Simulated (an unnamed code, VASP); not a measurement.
## CsI: VASP beside the unnamed code

The input POSCAR:

```
CsI
1.0
    4.5071330000      0.0000000000      0.0000000000
    0.0000000000      4.5071330000      0.0000000000
    0.0000000000      0.0000000000      4.5071330000
Cs I
1 1
Direct
    0.0000000000      0.0000000000      0.0000000000
    0.5000000000      0.5000000000      0.5000000000
```

Contents of INCAR.step1:

```
ALGO = Normal
EDIFF = 1E-5
ENCUT = 550
GGA = PE
GGA_COMPAT = F
ISMEAR = 1
LASPH = T
LCHARG = F
LREAL = F
LWAVE = T
NBANDS = 15
NELM = 120
PREC = Accurate
SIGMA = 0.0101
```

The input INCAR.step2:

```
ALGO = Normal
EDIFF = 1E-6
ENCUT = 550
GGA_COMPAT = F
ISIF = 2
ISMEAR = 1
ISTART = 1
LASPH = T
LCHARG = T
LELF = T
LMIXTAU = T
LREAL = F
LVHAR = T
LWAVE = F
METAGGA = R2SCAN
NBANDS = 15
NELM = 120
PREC = Accurate
SIGMA = 0.0101
```

KPOINTS

```
k-points
0
Gamma
  6 6 6
```

Input for the unnamed code:

```yaml
crystal:
  lattice:
    - [4.507133, 0.0, 0.0]
    - [0.0, 4.507133, 0.0]
    - [0.0, 0.0, 4.507133]
  atoms:
    - { symbol: Cs, position: [0.0, 0.0, 0.0] }
    - { symbol: I, position: [0.5, 0.5, 0.5] }
  symmetry: { tolerance: 0.0003 }
kpoints:
  mp_grid: { grid: [6, 6, 6], shift: [0, 0, 0] }
  band_path:
    path:
      - [0.0, 0.0, 0.0]
      - [0.0, 0.5, 0.0]
      - [0.5, 0.5, 0.0]
      - [0.0, 0.0, 0.0]
      - [0.5, 0.5, 0.5]
      - [0.0, 0.5, 0.0]
      - [0.5, 0.5, 0.5]
      - [0.5, 0.5, 0.0]
    npoints: 8
magnetization:
  spin_polarized: false
scf:
  occupations: { method: cold, width: 0.0101 }
  lower_state_search: "off"
  max_iter: 200
hamiltonian:
  pseudopotentials: { kind: paw }
  xc: r2scan
basis:
  ecutwfc: 500
  fft_grid_basis: typed
output:
  forces: true
  stress: true
  eigenvalues: true
  bader: true
  populations: true
  elf: true
  write_potential: true
  volumetric_format: npy
  dos:
    e_range: [-12, 8]
    de: 0.05
    projected: { site_lists: { Cs: [Cs], I: [I] } }
checkpoint:
  read: saved_state
```

Alike in both runs: task single point; functional r2SCAN; k mesh 6 × 6 × 6; no spin polarisation.

|  | VASP | unnamed code |
| --- | --- | --- |
| version | VASP 6.6.1 | unnamed code |
| potentials or method | VASP PAW PBE potentials, release 64 (Cs_sv, I) | PAW plane waves |
| plane-wave cutoff (eV) | 550 | 500 |
| occupations | methfessel-paxton of order 1, width 0.0101 eV | cold, width 0.0101 eV |
| valence electrons in the cell | 16 | 26 |

VASP gave:

- gap on the k mesh at the Fermi level (eV): 4.55
- pressure (GPa): 1.0

Question: What did the unnamed code give for the same quantities?

Answer: gap on the k mesh at the Fermi level (eV): 4.56; pressure (GPa): 1.0.

VASP's potentials were made for PBE, not for r2SCAN. VASP's potentials hold 16 valence electrons a cell and the unnamed code's 26, so a difference there can come from the potentials and not from the codes.

Neither program's run includes spin-orbit coupling.
